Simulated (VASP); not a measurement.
# WS2 in VASP: notebook

Runs on WS2. Level: PBEsol+D3(BJ). Tasks: single point.

Program: VASP 6.6.1. These are calculated values, not measurements. Logs are shortened: lines on timing, memory, paths and dates and some standing lists are left out, and cuts for length are marked.

**1. The cell of the first run**

The cell holds a slab with vacuum, 3 atoms: a = 3.176 Å, b = 3.176 Å, c = 17.219 Å, α = 90.00°, β = 90.00°, γ = 120.00°.

**2. Single point, PBEsol+D3(BJ) (atoms displaced along a vibrational mode, the cell strained)**

Input file INCAR:

```
SYSTEM = WS2
ALGO = Normal ; EDIFF = 1E-6
ENCUT = 520 ; GGA = PS
ISIF = 2 ; ISMEAR = 0
IVDW = 12 ; LASPH = .True.
LCHARG = .True. ; LELF = .True.
LREAL = .False. ; LVHAR = .True.
LWAVE = .False. ; NBANDS = 20
NELM = 60 ; PREC = Accurate
SIGMA = 0.05
```

Input file KPOINTS:

```
k-points
0
Gamma
  12 12 2
  0 0 0
```

Input file POSCAR:

```
WS2
1.0
    3.1758675515      0.0000000000      0.0000000000
   -1.5879337758      2.7503819787      0.0000000000
    0.0000000000      0.0000000000     17.2191130284
W S
1 2
Direct
    0.3333333333      0.6666666667      0.0000000000
    0.6484190858      0.3333333333      0.9071447969
    0.6849142475      0.3333333333      0.0928552031
```

Potentials or basis: VASP PAW PBE potentials, release 64 (W_sv, S).

On the command line:

```console
cat potpaw_PBE.64/W_sv/POTCAR potpaw_PBE.64/S/POTCAR > POTCAR
mpirun -np 1 vasp_std > vasp.out
```

OUTCAR:

```text
SYSTEM = WS2
   EDIFF = 1E-6
   ENCUT = 520
   GGA = PS
   ISIF = 2
   ISMEAR = 0
   IVDW = 12
   LASPH = .True.
   LREAL = .False.
   NELM = 60
   PREC = Accurate
 IVDW          = 12

 ion  position               nearest neighbor table
   1  0.333  0.667  0.000-   3 2.40   2 2.40   2 2.43   3 2.43   2 2.47   3 2.47
   2  0.648  0.333  0.907-   1 2.40   1 2.43   1 2.47
   3  0.685  0.333  0.093-   1 2.40   1 2.43   1 2.47

  LATTYP: Found a hexagonal cell.
 ALAT       =     3.1758675515
 C/A-ratio  =     5.4218611920

  Lattice vectors:

 A1 = (   3.1758675515,   0.0000000000,   0.0000000000)
 A2 = (  -1.5879337758,   2.7503819787,   0.0000000000)
 A3 = (   0.0000000000,   0.0000000000,  17.2191130284)

Analysis of symmetry for initial positions (statically):
=====================================================================
 Subroutine PRICEL returns:
 Original cell was already a primitive cell.

 Routine SETGRP: Setting up the symmetry group for a
 hexagonal supercell.

 Subroutine GETGRP returns: Found  2 space group operations
 (whereof  2 operations were pure point group operations)
 out of a pool of 24 trial point group operations.

The static configuration has the point symmetry C_2 .

Analysis of symmetry for dynamics (positions and initial velocities):
=====================================================================
 Subroutine PRICEL returns:
 Original cell was already a primitive cell.

 Routine SETGRP: Setting up the symmetry group for a
 hexagonal supercell.

 Subroutine GETGRP returns: Found  2 space group operations
 (whereof  2 operations were pure point group operations)
 out of a pool of 24 trial point group operations.

The dynamic configuration has the point symmetry C_2 .

 Subroutine INISYM returns: Found  2 space group operations
 (whereof  2 operations are pure point group operations),
 and found     1 'primitive' translations

----------------------------------------------------------------------------------------

                                     Primitive cell

  volume of cell :     150.4064

  direct lattice vectors                    reciprocal lattice vectors
     3.175867552  0.000000000  0.000000000     0.314874592  0.181792931  0.000000000
    -1.587933776  2.750381979  0.000000000     0.000000000  0.363585861  0.000000000
     0.000000000  0.000000000 17.219113028     0.000000000  0.000000000  0.058075001

  length of vectors
     3.175867552  3.175867552 17.219113028     0.363585861  0.363585861  0.058075001

  position of ions in fractional coordinates (direct lattice)
     0.333333333  0.666666667  0.000000000
     0.648419086  0.333333333  0.907144797
     0.684914247  0.333333333  0.092855203

  ion indices of the primitive-cell ions
   primitive index   ion index
                 1           1
                 2           2
                 3           3

----------------------------------------------------------------------------------------

 KPOINTS: k-points

Automatic generation of k-mesh.
 Grid dimensions read from file:
 generate k-points for:   12   12    2

 Generating k-lattice:

  Cartesian coordinates                     Fractional coordinates (reciprocal lattice)
     0.026239549  0.015149411  0.000000000     0.083333333  0.000000000  0.000000000
     0.000000000  0.030298822  0.000000000     0.000000000  0.083333333  0.000000000
     0.000000000  0.000000000  0.029037500     0.000000000  0.000000000  0.500000000

  Length of vectors
     0.030298822  0.030298822  0.029037500

  Shift w.r.t. Gamma in fractional coordinates (k-lattice)
     0.000000000  0.000000000  0.000000000

 Subroutine IBZKPT returns following result:
 ===========================================

 Found     86 irreducible k-points:

 Following reciprocal coordinates:
            Coordinates               Weight
  0.000000  0.000000  0.000000      1.000000
  0.083333  0.000000  0.000000      4.000000
  0.000000  0.083333  0.000000      2.000000
  0.166667  0.000000  0.000000      4.000000
  0.000000  0.166667  0.000000      2.000000
  0.250000  0.000000  0.000000      4.000000
[... 16 lines left out ...]
 -0.083333  0.416667  0.000000      4.000000
 -0.416667  0.333333  0.000000      4.000000
 [... further k-points ...]
   k-points           NKPTS =     86   k-points in BZ     NKDIM =     86   number of bands    NBANDS=     20
   number of dos      NEDOS =    301   number of ions     NIONS =      3
   total plane-waves  NPLWV =  73728
   dimension x,y,z NGX =    24 NGY =   24 NGZ =  128
   dimension x,y,z NGXF=    48 NGYF=   48 NGZF=  256
   ions per type =               1   2
   NGX,Y,Z   is equivalent  to a cutoff of  12.56, 12.56, 12.36 a.u.
   NGXF,Y,Z  is equivalent  to a cutoff of  25.13, 25.13, 24.72 a.u.
 SYSTEM =  WS2
   PREC   = accura    normal or accurate (medium, high low for compatibility)
   ISTART =      0    job   : 0-new  1-cont  2-samecut
   ICHARG =      2    charge: 1-file 2-atom 10-const
   ISPIN  =      1    spin polarized calculation?
   LNONCOLLINEAR =      F non collinear calculations
   LSORBIT =      F    spin-orbit coupling
   LASPH  =      T    aspherical Exc in radial PAW
   ENCUT  =  520.0 eV  38.22 Ry    6.18 a.u.   5.91  5.91 32.02*2*pi/ulx,y,z
   NELM   =     60;   NELMIN=  2; NELMDL= -5     # of ELM steps
   EDIFF  = 0.1E-05   stopping-criterion for ELM
   LREAL  =      F    real-space projection
   EDIFFG = 0.1E-04   stopping-criterion for IOM
   NSW    =      0    number of steps for IOM
   IBRION =     -1    ionic relax: 0-MD 1-quasi-New 2-CG
   NFREE  =      0    steps in history (QN), initial steepest desc. (CG)
   ISIF   =      2    stress and relaxation
   ISYM   =      2    0-nonsym 1-usesym 2-fastsym
   POTIM  = 0.5000    time-step for ionic-motion
   TEBEG  =    0.0;   TEEND  =   0.0 temperature during run
   PSTRESS=    0.0 pullay stress
   NELECT =      26.0000    total number of electrons
   NUPDOWN=      -1.0000    fix difference up-down
   EMIN   =  10.00;   EMAX   =-10.00  energy-range for DOS
   EFERMI =   0.00;   METHOD = LEGACY
   ISMEAR =     0;   SIGMA  =   0.05  broadening in eV -4-tet -1-fermi 0-gaus
   EFERMI_NEDOS =   21; number of points for ismear=-14 and -15
   IALGO  =     38    algorithm
   IMIX   =      4    mixing-type and parameters
     AMIX     =   0.40;   BMIX     =  1.00
     AMIX_MAG =   1.60;   BMIX_MAG =  1.00
  volume/ion in A,a.u.               =      50.14       338.33
  Fermi-wavevector in a.u.,A,eV,Ry     =   0.911963  1.723360 11.315646  0.831677
  Thomas-Fermi vector in A             =   2.036303
   LORBIT       =      0    0 simple, 1 ext, 2 COOP (PROOUT), +10 PAW based schemes
   GGA     = PS    functional components
   LHFCALC =     F    Hartree Fock is set to
   AEXX    =    0.0000 exact exchange contribution
   IVDW    =    12    specifies the selected vdW correction
   LEPSILON=     F    determine dielectric tensor
   LRPA    =     F    only Hartree local field effects (RPA)
 non-spin polarized calculation
 Gauss-broadening in eV      SIGMA  =   0.05
  energy-cutoff  :      520.00
  volume of cell :      150.41
 maximum number of plane-waves:      4096
   NGX = 11   NGY = 11   NGZ = 65

 number of electron      25.9999998 magnetization

 Free energy of the ion-electron system (eV)
  ---------------------------------------------------
  ext. energy  EPLUGINS =         0.00000000
  ---------------------------------------------------
  free energy    TOTEN  =       -25.17607093 eV

  energy without entropy =      -25.17607093  energy(sigma->0) =      -25.17607093

 E-fermi :  -0.9065     XC(G=0):  -4.5231

 val. band max:       -1.2630020270   @ k =   0.3333   0.3333   0.5000
 cond. band min:       0.6234221683   @ k =  -0.3333   0.1667   0.0000
 fundamental gap:      1.8864241953
 Fermi energy:        -0.9064505600

 k-point     1 :       0.0000    0.0000    0.0000
  band No.  band energies     occupation
      1     -75.2852      2.00000
      2     -39.5215      2.00000
      3     -39.3514      2.00000
      4     -39.3505      2.00000
      5     -15.9332      2.00000
      6     -14.3965      2.00000
[... 12 lines left out ...]
     19       4.2545      0.00000
     20       4.3294      0.00000

 k-point     2 :       0.0833    0.0000    0.0000
  band No.  band energies     occupation
      1     -75.2840      2.00000
      2     -39.5174      2.00000
      3     -39.3742      2.00000
      4     -39.3561      2.00000
      5     -15.8184      2.00000
      6     -14.3506      2.00000
[... 12 lines left out ...]
     19       4.3932      0.00000
     20       4.6828      0.00000

 k-point     3 :       0.0000    0.0833    0.0000
  band No.  band energies     occupation
      1     -75.2840      2.00000
      2     -39.5174      2.00000
      3     -39.3735      2.00000
      4     -39.3568      2.00000
      5     -15.8184      2.00000
      6     -14.3506      2.00000
[... 12 lines left out ...]
     19       4.3934      0.00000
     20       4.6859      0.00000

 k-point     4 :       0.1667    0.0000    0.0000
  band No.  band energies     occupation
      1     -75.2809      2.00000
      2     -39.5063      2.00000
      3     -39.4366      2.00000
      4     -39.3707      2.00000
      5     -15.4911      2.00000
      6     -14.2199      2.00000
[... 12 lines left out ...]
     19       4.7910      0.00000
     20       5.4782      0.00000

 k-point     5 :       0.0000    0.1667    0.0000
  band No.  band energies     occupation
      1     -75.2809      2.00000
      2     -39.5062      2.00000
      3     -39.4359      2.00000
      4     -39.3714      2.00000
      5     -15.4909      2.00000
      6     -14.2201      2.00000
[... 12 lines left out ...]
     19       4.7916      0.00000
     20       5.4852      0.00000
[... 353 lines left out ...]
      6     -13.8928      2.00000
[... 12 lines left out ...]
     19       5.8352      0.00000
     20       6.1300      0.00000

 k-point    22 :       0.3333    0.0833    0.0000
  band No.  band energies     occupation
      1     -75.2702      2.00000
      2     -39.6343      2.00000
      3     -39.4679      2.00000
      4     -39.4313      2.00000
      5     -14.1356      2.00000
      6     -13.6945      2.00000
[... 12 lines left out ...]
     19       6.2365      0.00000
     20       6.3973      0.00000

 k-point    23 :      -0.0833    0.4167    0.0000
  band No.  band energies     occupation
      1     -75.2702      2.00000
      2     -39.6337      2.00000
      3     -39.4680      2.00000
      4     -39.4318      2.00000
      5     -14.1355      2.00000
      6     -13.6942      2.00000
[... 12 lines left out ...]
     19       6.2486      0.00000
     20       6.3892      0.00000

 k-point    24 :      -0.4167    0.3333    0.0000
  band No.  band energies     occupation
      1     -75.2702      2.00000
      2     -39.6344      2.00000
      3     -39.4679      2.00000
      4     -39.4311      2.00000
      5     -14.1359      2.00000
      6     -13.6942      2.00000
[... 12 lines left out ...]
     19       6.2249      0.00000
     20       6.4071      0.00000

 [... further k-points ...]

------------------------ aborting loop because EDIFF is reached ----------------------------------------

 Edisp (eV)   -0.73138

 E8    (eV) :    -0.4918

  FORCE on cell =-STRESS in cart. coord.  units (eV):
  Direction    XX          YY          ZZ          XY          YZ          ZX
  --------------------------------------------------------------------------------------
  -------------------------------------------------------------------------------------
  Total      -2.52237    -2.53059    -2.64417     0.00000     0.00000    -1.68102
  in kB     -26.86914   -26.95665   -28.16651     0.00000     0.00000   -17.90674
  external pressure =      -27.33 kB  Pullay stress =        0.00 kB

 VOLUME and BASIS-vectors are now :
 -----------------------------------------------------------------------------
  energy-cutoff  :      520.00
  volume of cell :      150.41
      direct lattice vectors                 reciprocal lattice vectors
     3.175867552  0.000000000  0.000000000     0.314874592  0.181792931  0.000000000
    -1.587933776  2.750381979  0.000000000     0.000000000  0.363585861  0.000000000
     0.000000000  0.000000000 17.219113028     0.000000000  0.000000000  0.058075001

 POSITION                                       TOTAL-FORCE (eV/Angst)
 -----------------------------------------------------------------------------------
     -0.00000      1.83359      0.00000        -0.000000      0.048126      0.000000
      1.52998      0.91679     15.62023         0.525709     -0.024063      0.814308
      1.64589      0.91679      1.59888        -0.525709     -0.024063     -0.814308
 -----------------------------------------------------------------------------------
    total drift:                                0.000000      0.000001      0.000000

  FREE ENERGIE OF THE ION-ELECTRON SYSTEM (eV)
  ---------------------------------------------------
  free  energy   TOTEN  =       -25.9074527865 eV

  energy  without entropy=      -25.9074527865  energy(sigma->0) =      -25.90745279
```

Run time: 1.9 min. Hardware: 1 thread of Intel Xeon 6975P-C (Granite Rapids), shared host; peak memory 0.42 GiB.

What came out:

| Quantity | Value |
| --- | --- |
| Free energy | -25.9075 eV |
| Largest force | 0.970 eV/Å |
| Band gap on the k mesh | 1.89 eV (least direct gap 1.90 eV) |
| Dispersion energy per atom | -0.244 eV |

Forces on the atoms (eV/Å):
```
W    0.000  0.048  0.000
S    0.526 -0.024  0.814
S   -0.526 -0.024 -0.814
```

Caveat: the cell differs from its parent crystal (atoms displaced along a vibrational mode, the cell strained); there is no dipole correction, which matters where the two faces differ; the PAW data sets were made with another functional, which shifts forces and pressure a little; spin-orbit coupling is left out, which moves the levels of the heavy elements.

(Part 1 of 2 ends here.)
